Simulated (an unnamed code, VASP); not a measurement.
One calculation of LiH, two programs

```xyz
4
Lattice="2.7815 0.0000 0.0000 -1.3908 2.4089 0.0000 0.0000 0.0000 4.8730" Properties=species:S:1:pos:R:3 pbc="T T T"
Li    0.0000    0.0000    0.0000
Li    0.0000    0.0000    2.4365
H     0.0000    1.6059    1.2182
H     1.3908    0.8030    3.6547
```

Alike in both runs: task single point; functional PBE; k mesh 12 × 12 × 6; occupations fermi-dirac, width 0.02 eV; no spin polarisation.

|  | VASP | unnamed code |
| --- | --- | --- |
| version | VASP 6.6.1 | unnamed code |
| potentials or method | VASP PAW PBE potentials, release 64 (Li_sv, H) | plane waves, PAW |
| plane-wave cutoff (eV) | 520 | 420 |
| valence electrons in the cell | 8 | 8 |

```csv
,VASP,unnamed code,unnamed code less VASP
gap on the k mesh at the Fermi level (eV),4.36,4.36,-0.003
```

The functional is the same, so the differences come from potentials, cutoffs and numerics.

Noted on VASP's run: the cutoff is under 1.25 times that of the potentials, so the pressure is a little rough.

How long it took:

- unnamed code: 5.7 s of wall time on 2 threads of an Intel Xeon at 2.5 GHz (Skylake/Cascade Lake), started by `dft run input.yaml --threads 2 --pin off --max-ram 2211MiB --backend cpu --events-out ev --progress --plain --runs-dir out`.

Each time is that of a single run on a host shared with other jobs, which can slow it. A time includes anything else that the run computed. The unnamed code was a development build. These times show the scale of the cost.
